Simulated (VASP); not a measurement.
# MnHg (Pm-3m) in VASP: notebook, part 2 of 2

VASP 6.6.1. Earlier steps stand in the parts before.

**3. Single point, PBEsol+D3(BJ), non-collinear spin, typed start, spin-orbit coupling**

INCAR reads:

```
PREC = Accurate
ENCUT = 500
EDIFF = 1E-6
ISMEAR = 1
SIGMA = 0.1
LREAL = False
LASPH = True
NELM = 200
ALGO = Normal
ISIF = 2
LWAVE = False
LCHARG = False
MAGMOM = 4 0 0 0 0 0
LORBIT = 11
LSORBIT = True
GGA_COMPAT = False
LORBMOM = True
LMAXMIX = 4
GGA = PS
IVDW = 12
NBANDS = 37
```

KPOINTS reads:

```
regular mesh
0
Gamma
  4 4 4
```

POSCAR reads:

```
MnHg
1.0
    3.3150000000      0.0000000000      0.0000000000
    0.0000000000      3.3150000000      0.0000000000
    0.0000000000      0.0000000000      3.3150000000
Mn Hg
1 1
Direct
    0.5000000000      0.5000000000      0.5000000000
    0.0000000000      0.0000000000      0.0000000000
```

Potentials or basis: VASP PAW PBE potentials, release 64 (Mn_pv, Hg).

Launch:

```console
$ cat potpaw_PBE.64/Mn_pv/POTCAR potpaw_PBE.64/Hg/POTCAR > POTCAR
$ mpirun -np 1 vasp_ncl > vasp.out
```

OUTCAR:

```text
PREC = Accurate
   ENCUT = 500
   EDIFF = 1E-6
   ISMEAR = 1
   LREAL = False
   LASPH = True
   NELM = 200
   ISIF = 2
   LORBIT = 11
   LSORBIT = True
   GGA = PS
   IVDW = 12
 IVDW          = 12

 ion  position               nearest neighbor table
   1  0.500  0.500  0.500-   2 2.87   2 2.87   2 2.87   2 2.87   2 2.87   2 2.87   2 2.87   2 2.87

   2  0.000  0.000  0.000-   1 2.87   1 2.87   1 2.87   1 2.87   1 2.87   1 2.87   1 2.87   1 2.87

  LATTYP: Found a simple cubic cell.
 ALAT       =     3.3150000000

  Lattice vectors:

 A1 = (   3.3150000000,   0.0000000000,   0.0000000000)
 A2 = (   0.0000000000,   3.3150000000,   0.0000000000)
 A3 = (   0.0000000000,   0.0000000000,   3.3150000000)

Analysis of symmetry for initial positions (statically):
=====================================================================
 Subroutine PRICEL returns:
 Original cell was already a primitive cell.

 Routine SETGRP: Setting up the symmetry group for a
 simple cubic supercell.

 Subroutine GETGRP returns: Found 48 space group operations
 (whereof 48 operations were pure point group operations)
 out of a pool of 48 trial point group operations.

The static configuration has the point symmetry O_h .

Analysis of symmetry for dynamics (positions and initial velocities):
=====================================================================
 Subroutine PRICEL returns:
 Original cell was already a primitive cell.

 Routine SETGRP: Setting up the symmetry group for a
 simple cubic supercell.

 Subroutine GETGRP returns: Found 48 space group operations
 (whereof 48 operations were pure point group operations)
 out of a pool of 48 trial point group operations.

The dynamic configuration has the point symmetry O_h .

Analysis of structural, dynamic, and magnetic symmetry:
=====================================================================
 Subroutine PRICEL returns:
 Original cell was already a primitive cell.

 Routine SETGRP: Setting up the symmetry group for a
[... 926 lines left out ...]
  1        -0.000  -0.000  -0.000
  2        -0.000   0.000   0.000
 ----------------------------------------
           -0.000   0.000   0.000

 orbital moment (z)

 # of ion     p       d       tot
 ----------------------------------------
  1         0.000   0.000   0.000
  2         0.000   0.000   0.000
 ----------------------------------------
            0.000   0.000   0.000

 Spin-Orbit-Coupling matrix elements

 Ion:    1  E_soc:     -0.0289442
 l=   1
     0.0000000    -0.0036556    -0.0036255
    -0.0036556     0.0000000    -0.0036255
    -0.0036255    -0.0036255     0.0000000
 l=   2
     0.0000000    -0.0003310     0.0000000    -0.0001968    -0.0012365
    -0.0003310     0.0000000    -0.0001752    -0.0003310    -0.0000584
     0.0000000    -0.0001752     0.0000000    -0.0009294     0.0000000
    -0.0001968    -0.0003310    -0.0009294     0.0000000    -0.0003072
    -0.0012365    -0.0000584     0.0000000    -0.0003072     0.0000000
 l=   3
     0.0000000     0.0000000     0.0000000     0.0000000     0.0000000     0.0000000     0.0000000
     0.0000000     0.0000000     0.0000000     0.0000000     0.0000000     0.0000000     0.0000000
     0.0000000     0.0000000     0.0000000     0.0000000     0.0000000     0.0000000     0.0000000
     0.0000000     0.0000000     0.0000000     0.0000000     0.0000000     0.0000000     0.0000000
     0.0000000     0.0000000     0.0000000     0.0000000     0.0000000     0.0000000     0.0000000
     0.0000000     0.0000000     0.0000000     0.0000000     0.0000000     0.0000000     0.0000000
     0.0000000     0.0000000     0.0000000     0.0000000     0.0000000     0.0000000     0.0000000

 Ion:    2  E_soc:     -0.6629131
 l=   1
     0.0000000    -0.0390124    -0.0391298
    -0.0390124     0.0000000    -0.0391298
    -0.0391298    -0.0391298     0.0000000
 l=   2
     0.0000000    -0.0148354     0.0000000    -0.0149388    -0.0564105
    -0.0148354     0.0000000    -0.0425655    -0.0148354    -0.0141885
     0.0000000    -0.0425655     0.0000000    -0.0423198     0.0000000
    -0.0149388    -0.0148354    -0.0423198     0.0000000    -0.0140907
    -0.0564105    -0.0141885     0.0000000    -0.0140907     0.0000000
 l=   3
     0.0000000     0.0000000     0.0000000     0.0000000     0.0000000     0.0000000     0.0000000
     0.0000000     0.0000000     0.0000000     0.0000000     0.0000000     0.0000000     0.0000000
     0.0000000     0.0000000     0.0000000     0.0000000     0.0000000     0.0000000     0.0000000
     0.0000000     0.0000000     0.0000000     0.0000000     0.0000000     0.0000000     0.0000000
     0.0000000     0.0000000     0.0000000     0.0000000     0.0000000     0.0000000     0.0000000
     0.0000000     0.0000000     0.0000000     0.0000000     0.0000000     0.0000000     0.0000000
     0.0000000     0.0000000     0.0000000     0.0000000     0.0000000     0.0000000     0.0000000

 total charge

# of ion       s       p       d       tot
------------------------------------------
    1        0.245   6.168   5.001  11.414
    2        0.798   0.524   9.253  10.576
--------------------------------------------------
tot          1.044   6.692  14.255  21.991

 magnetization (x)

# of ion       s       p       d       tot
------------------------------------------
    1        0.026   0.006   3.662   3.694
    2       -0.054  -0.069   0.039  -0.085
--------------------------------------------------
tot         -0.028  -0.063   3.701   3.610

 magnetization (y)

# of ion       s       p       d       tot
------------------------------------------
    1        0.000   0.000   0.000   0.000
    2        0.000   0.000   0.000   0.000
--------------------------------------------------
tot          0.000   0.000   0.000   0.000

 magnetization (z)

# of ion       s       p       d       tot
------------------------------------------
    1       -0.000   0.000   0.000  -0.000
    2        0.000   0.000   0.000   0.000
--------------------------------------------------
tot         -0.000   0.000   0.000   0.000
```

OSZICAR:

```text
N       E                     dE             d eps       ncg     rms          rms(c)
DAV:   1     0.271014262364E+03    0.27101E+03   -0.13369E+04  1348   0.152E+03
DAV:   2     0.287299081569E+01   -0.26814E+03   -0.25470E+03  1337   0.444E+02
DAV:   3    -0.103663425414E+02   -0.13239E+02   -0.12895E+02  1415   0.114E+02
[... 23 lines left out ...]
DAV:  27    -0.989161240429E+01   -0.49502E-05   -0.74265E-05  1375   0.798E-02    0.299E-03
DAV:  28    -0.989161079514E+01    0.16092E-05   -0.98144E-05  1400   0.852E-02    0.222E-03
DAV:  29    -0.989161094299E+01   -0.14785E-06   -0.26059E-05  1392   0.465E-02    0.185E-03
DAV:  30    -0.989160949286E+01    0.14501E-05   -0.19537E-05  1402   0.381E-02    0.111E-03
DAV:  31    -0.989160912937E+01    0.36349E-06   -0.43323E-06  1387   0.188E-02
   1 F= -.10613771E+02 E0= -.10614379E+02  d E =0.182242E-02  mag=     3.7225     0.0000     0.0000
```

stdout:

```text
POSCAR found type information on POSCAR MnHg
 POSCAR found :  2 types and       2 ions
 scaLAPACK will be used
 -----------------------------------------------------------------------------
|                                                                             |
|                                                                             |
|     You enforced a specific xc type in the INCAR file but a different       |
|     I HOPE YOU KNOW WHAT YOU ARE DOING!                                     |
|                                                                             |
 -----------------------------------------------------------------------------

 LDA part: xc-table for (Slater+PW92), standard interpolation
 POSCAR, INCAR and KPOINTS ok, starting setup
 FFT: planning ... GRIDC
 FFT: planning ... GRID_SOFT
 FFT: planning ... GRID
 WAVECAR not read
 entering main loop
```

Run time: 67 s. Hardware: 1 thread of Intel Xeon 8481C, shared host; peak memory 0.23 GiB.

What came out:

```
Free energy                                           : -10.6138 eV
Pressure                                              : -9.9 GPa
Net moment                                            : 3.72 μB per cell
Valence electrons inside the program's atomic spheres : Mn 11.41; Hg 10.58
Dispersion energy per atom                            : -0.361 eV
```

Moments on the atoms (μB; x, y, z):
```
Mn   3.69  0.00  0.00
Hg  -0.09  0.00  0.00
```

Caveat: the k points lie up to 0.47 Å⁻¹ apart; the PAW data sets were made with another functional, which shifts forces and pressure a little.
